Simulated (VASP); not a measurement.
# MgSc in VASP: single point with PBE

Aim: the single point of MgSc with PBE.

Everything below comes from runs of VASP 6.6.1. Logs are shortened: lines on timing, memory, paths and dates and some standing lists are left out, and cuts for length are marked.

**1. The cell of the first run**

The cell holds a slab with vacuum, 10 atoms: a = 3.363 Å, b = 5.349 Å, c = 27.397 Å, α = 90.00°, β = 90.00°, γ = 90.00°.

**2. Single point, PBE**

The input, INCAR:

```
PREC     = Accurate       # precision mode
ENCUT    = 520            # plane-wave cutoff, eV
EDIFF    = 1E-6           # SCF threshold, eV
ISMEAR   = 0              # smearing method
SIGMA    = 0.1            # smearing width, eV
LREAL    = False          # projectors in reciprocal space
LASPH    = True           # aspherical terms in the spheres
NELM     = 120            # most SCF steps
ALGO     = Normal         # electronic algorithm
ISIF     = 2              # what is computed and relaxed
LWAVE    = False          # write WAVECAR
LCHARG   = False          # write CHGCAR
LDIPOL   = True         
IDIPOL   = 3            
DIPOL    = 0.5 0.5 0.501
GGA      = PE             # functional
NBANDS   = 44             # bands
GGA_COMPAT= False        
NELMDL   = -8
```

The input, KPOINTS:

```
regular mesh
0
Gamma
  8 5 1
```

The input, POSCAR:

```
MgSc
1.0
    3.3627990000      0.0000000000      0.0000000000
    0.0000000000      5.3489140000      0.0000000000
    0.0000000000      0.0000000000     27.3973599790
Mg Sc
5 5
Direct
    0.5000000000      0.8054120000      0.3102488709
    0.5000000000      0.1945880000      0.4051244303
    0.5000000000      0.7628772373      0.5033421613
    0.5000000000      0.1618359926      0.5890158404
    0.5000000000      0.6732919554      0.7015498679
    0.0000000000      0.3040470000      0.3102488709
    0.0000000000      0.6959530000      0.4051244303
    0.0000000000      0.2680784168      0.4973919882
    0.0000000000      0.6588335781      0.6046662289
    0.0000000000      0.1694186937      0.6808282092
```

Potentials or basis: VASP PAW PBE potentials, release 64 (Mg, Sc_sv).

Command:

```sh
$ cat potpaw_PBE.64/Mg/POTCAR potpaw_PBE.64/Sc_sv/POTCAR > POTCAR
$ mpirun -np 1 vasp_std > vasp.out
```

OUTCAR:

```text
PREC = Accurate
   ENCUT = 520
   EDIFF = 1E-6
   ISMEAR = 0
   LREAL = False
   LASPH = True
   NELM = 120
   ISIF = 2
   GGA = PE
   NELMDL = -8

 ion  position               nearest neighbor table
   1  0.500  0.805  0.310-   7 3.15   7 3.15   6 3.15   6 3.15   6 3.17   6 3.17   2 3.33
   2  0.500  0.195  0.405-   8 3.06   8 3.06   6 3.15   6 3.15   7 3.15   7 3.15   7 3.17   7 3.17
                             1 3.33   3 3.55
   3  0.500  0.763  0.503-   8 3.14   8 3.14   4 3.17   8 3.19   8 3.19   7 3.19   7 3.19   9 3.29
                             9 3.29   2 3.55
   4  0.500  0.162  0.589-  10 3.03  10 3.03   8 3.07   8 3.07   3 3.17   9 3.17   9 3.17   9 3.20
                             9 3.20
   5  0.500  0.673  0.702-   9 3.14   9 3.14  10 3.19  10 3.19  10 3.23  10 3.23
   6  0.000  0.304  0.310-   2 3.15   2 3.15   1 3.15   1 3.15   1 3.17   1 3.17   7 3.34
   7  0.000  0.696  0.405-   1 3.15   1 3.15   2 3.15   2 3.15   2 3.17   2 3.17   3 3.19   3 3.19
                             6 3.34   8 3.41
   8  0.000  0.268  0.497-   2 3.06   2 3.06   4 3.07   4 3.07   3 3.14   3 3.14   3 3.19   3 3.19
                             7 3.41
   9  0.000  0.659  0.605-   5 3.14   5 3.14   4 3.17   4 3.17   4 3.20   4 3.20   3 3.29   3 3.29
                            10 3.35
  10  0.000  0.169  0.681-   4 3.03   4 3.03   5 3.19   5 3.19   5 3.23   5 3.23   9 3.35

  LATTYP: Found a simple orthorhombic cell.
 ALAT       =     3.3627990000
 B/A-ratio  =     1.5906136525
 C/A-ratio  =     8.1471892846

  Lattice vectors:

 A1 = (   3.3627990000,   0.0000000000,   0.0000000000)
 A2 = (   0.0000000000,   5.3489140000,   0.0000000000)
 A3 = (   0.0000000000,   0.0000000000,  27.3973599790)

Analysis of symmetry for initial positions (statically):
=====================================================================
 Subroutine PRICEL returns:
 Original cell was already a primitive cell.

 Routine SETGRP: Setting up the symmetry group for a
 simple orthorhombic supercell.

 Subroutine GETGRP returns: Found  2 space group operations
 (whereof  2 operations were pure point group operations)
 out of a pool of  8 trial point group operations.

The static configuration has the point symmetry C_1h.

Analysis of symmetry for dynamics (positions and initial velocities):
=====================================================================
 Subroutine PRICEL returns:
 Original cell was already a primitive cell.

 Routine SETGRP: Setting up the symmetry group for a
 simple orthorhombic supercell.

 Subroutine GETGRP returns: Found  2 space group operations
 (whereof  2 operations were pure point group operations)
 out of a pool of  8 trial point group operations.

The dynamic configuration has the point symmetry C_1h.

[... 126 lines left out ...]
  Fermi-wavevector in a.u.,A,eV,Ry     =   0.833337  1.574779  9.448582  0.694451
  Thomas-Fermi vector in A             =   1.946544
   LORBIT       =      0    0 simple, 1 ext, 2 COOP (PROOUT), +10 PAW based schemes
   GGA     = PE    functional components
   LHFCALC =     F    Hartree Fock is set to
   AEXX    =    0.0000 exact exchange contribution
   IVDW    =     0    specifies the selected vdW correction
   LEPSILON=     F    determine dielectric tensor
   LRPA    =     F    only Hartree local field effects (RPA)
 non-spin polarized calculation
 Gauss-broadening in eV      SIGMA  =   0.10
  energy-cutoff  :      520.00
  volume of cell :      492.81
 maximum number of plane-waves:     13332
 NGX is ok and might be reduce to    28
   NGX = 13   NGY = 19   NGZ =101

 dipolmoment           0.000000      0.000000     -0.002294 electrons x Angstroem

 number of electron      64.9999989 magnetization

 dipolmoment           0.000000      0.000000      0.001493 electrons x Angstroem

 Free energy of the ion-electron system (eV)
  ---------------------------------------------------
  ext. energy  EPLUGINS =         0.00000000
  ---------------------------------------------------
  free energy    TOTEN  =       -36.74912337 eV

  energy without entropy =      -36.67395564  energy(sigma->0) =      -36.71153951

 E-fermi :  -0.3338     XC(G=0):  -5.0974

 val. band max:       -0.3456119449   @ k =   0.2500   0.0000   0.0000
 cond. band min:      -0.3137321941   @ k =   0.2500   0.0000   0.0000
 fundamental gap:      0.0318797508
 Fermi energy:        -0.3337642771

 k-point     1 :       0.0000    0.0000    0.0000
  band No.  band energies     occupation
      1     -50.4857      2.00000
      2     -50.3994      2.00000
      3     -50.2928      2.00000
      4     -50.2456      2.00000
      5     -50.1097      2.00000
      6     -29.2191      2.00000
[... 694 lines left out ...]
     43       0.8348      0.00000
     44       0.9966      0.00000

------------------------ aborting loop because EDIFF is reached ----------------------------------------

 vacuum level on the upper side and lower side of the slab       (xc-potential included)        -0.131        -0.142

  FORCE on cell =-STRESS in cart. coord.  units (eV):
  Direction    XX          YY          ZZ          XY          YZ          ZX
  --------------------------------------------------------------------------------------
  -------------------------------------------------------------------------------------
  Total       -1.2599889     -1.8023349     -0.4693452      0.0000000      0.1437949      0.0000000
  in kB       -4.0963973     -5.8596387     -1.5259059      0.0000000      0.4674969      0.0000000
  external PRESSURE =      -3.8273139 kB  Pullay stress =       0.0000000 kB

 VOLUME and BASIS-vectors are now :
 -----------------------------------------------------------------------------
  energy-cutoff  :      520.00
  volume of cell :      492.81
      direct lattice vectors                 reciprocal lattice vectors
     3.362799000  0.000000000  0.000000000     0.297371327  0.000000000  0.000000000
     0.000000000  5.348914000  0.000000000     0.000000000  0.186953838  0.000000000
     0.000000000  0.000000000 27.397359979     0.000000000  0.000000000  0.036499867

 POSITION                                       TOTAL-FORCE (eV/Angst)
 -----------------------------------------------------------------------------------
      1.68140      4.30808      8.50000         0.000000     -0.005527     -0.079005
      1.68140      1.04083     11.09934         0.000000      0.042099     -0.253015
      1.68140      4.08056     13.79025         0.000000      0.009748      0.010967
      1.68140      0.86565     16.13748         0.000000     -0.011693     -0.011634
      1.68140      3.60138     19.22061         0.000000     -0.004525     -0.003861
      0.00000      1.62632      8.50000         0.000000     -0.055928      0.236613
      0.00000      3.72259     11.09934         0.000000      0.018093      0.088135
      0.00000      1.43393     13.62723         0.000000     -0.002993      0.013837
      0.00000      3.52404     16.56626         0.000000      0.007699     -0.011867
      0.00000      0.90621     18.65290         0.000000      0.003027      0.009830
 -----------------------------------------------------------------------------------
    total drift:                               -0.000000      0.000864      0.000081

  FREE ENERGIE OF THE ION-ELECTRON SYSTEM (eV)
  ---------------------------------------------------
  free  energy   TOTEN  =       -36.7491233746 eV

  energy  without entropy=      -36.6739556377  energy(sigma->0) =      -36.71153951

 vacuum level on the upper side and lower side of the slab         3.282         3.271
```

Run time: 12 min. Hardware: 1 thread of Intel Xeon Platinum 8488C (Sapphire Rapids), shared host; peak memory 0.65 GiB.

Results:

* Free energy: -36.7491 eV
* Largest force: 0.256 eV/Å
* Band gap on the k mesh: zero (an odd number of electrons rules out a gap without spin polarisation)

Forces in eV/Å, atoms in the order of the input:
```
Mg   0.000 -0.006 -0.079
Mg   0.000  0.042 -0.253
Mg   0.000  0.010  0.011
Mg   0.000 -0.012 -0.012
Mg   0.000 -0.005 -0.004
Sc   0.000 -0.056  0.237
Sc   0.000  0.018  0.088
Sc   0.000 -0.003  0.014
Sc   0.000  0.008 -0.012
Sc   0.000  0.003  0.010
```

Levels at points of the mesh, in eV from the Fermi level:
| k point | band 29 | band 30 | band 31 | band 32 | band 33 | band 34 | band 35 | band 36 | band 37 | band 38 |
| --- | --- | --- | --- | --- | --- | --- | --- | --- | --- | --- |
| (0.00, 0.00, 0.00) | -0.77 | -0.57 | -0.46 | -0.33 | -0.23 | -0.12 | -0.10 | 0.19 | 0.43 | 0.53 |
| (0.50, 0.00, 0.00) | -0.90 | -0.79 | -0.78 | -0.39 | -0.33 | -0.21 | 0.29 | 0.64 | 0.64 | 0.69 |

The gap in the log of VASP goes by the Fermi energy; the results here count the filled bands.